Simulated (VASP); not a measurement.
Write the native input for VASP 6.6.1 that does the following.

| Property | Result |
| --- | --- |
| Task | single point |
| Functional | PBE |
| Potentials or basis | VASP PAW PBE potentials, release 64 (Be, Zn, S, O) |
| Cutoff | 600 eV |
| k mesh | 4 × 4 × 4 |
| Occupations | gaussian, width 0.2 eV |
| Spin | no spin polarisation |
| Dipole correction | no |
| Further INCAR settings | ALGO = Normal; EDIFF = 1e-06; NBANDS = 29 |

The structure of Be2ZnSO3 lies in POSCAR:

```
Be2ZnSO3
1.0
    2.5008057352      1.4438408644      4.9559872438
   -2.5008057352      1.4438408644      4.9559872438
    0.0000000000     -2.8876817288      4.9559872438
Be Zn S O
2 1 1 3
Direct
    0.6578488121      0.6578488121      0.6578488121
    0.3421511879      0.3421511879      0.3421511879
    0.0000000000      0.0000000000      0.0000000000
    0.5000000000      0.5000000000      0.5000000000
    0.6205117810      0.3794882190      0.0000000000
    0.0000000000      0.6205117810      0.3794882190
    0.3794882190      0.0000000000      0.6205117810
```

The cell was generated, and may not be a known phase.

The input as run:

INCAR

```
SYSTEM = Be2ZnSO3
  ALGO = Normal
  EDIFF = 1E-6
  ENCUT = 600
  GGA = PE
  GGA_COMPAT = .False.
  ISIF = 2
  ISMEAR = 0
  LASPH = .True.
  LCHARG = .False.
  LREAL = .False.
  LWAVE = .False.
  NBANDS = 29
  NELM = 120
  PREC = Accurate
  SIGMA = 0.2
```

KPOINTS

```
k-points
0
Gamma
  4 4 4
  0 0 0
```

Potentials or basis: VASP PAW PBE potentials, release 64 (Be, Zn, S, O).

Launch:

```console
$ cat potpaw_PBE.64/Be/POTCAR potpaw_PBE.64/Zn/POTCAR potpaw_PBE.64/S/POTCAR potpaw_PBE.64/O/POTCAR > POTCAR
$ mpirun -np 1 vasp_std > vasp.out
```

It gave:

* Pressure: 0.1 GPa
* Largest force: 0.088 eV/Å
* Band gap on the k mesh: zero (bands 20 and 21 overlap by 0.44 eV)

Caveat: the k points lie up to 0.38 Å⁻¹ apart; semilocal functionals underestimate gaps, and a narrow one can read as zero.

Wall time 86 s on 1 thread of Intel Xeon 8481C, on a shared host, peak memory 0.34 GiB.
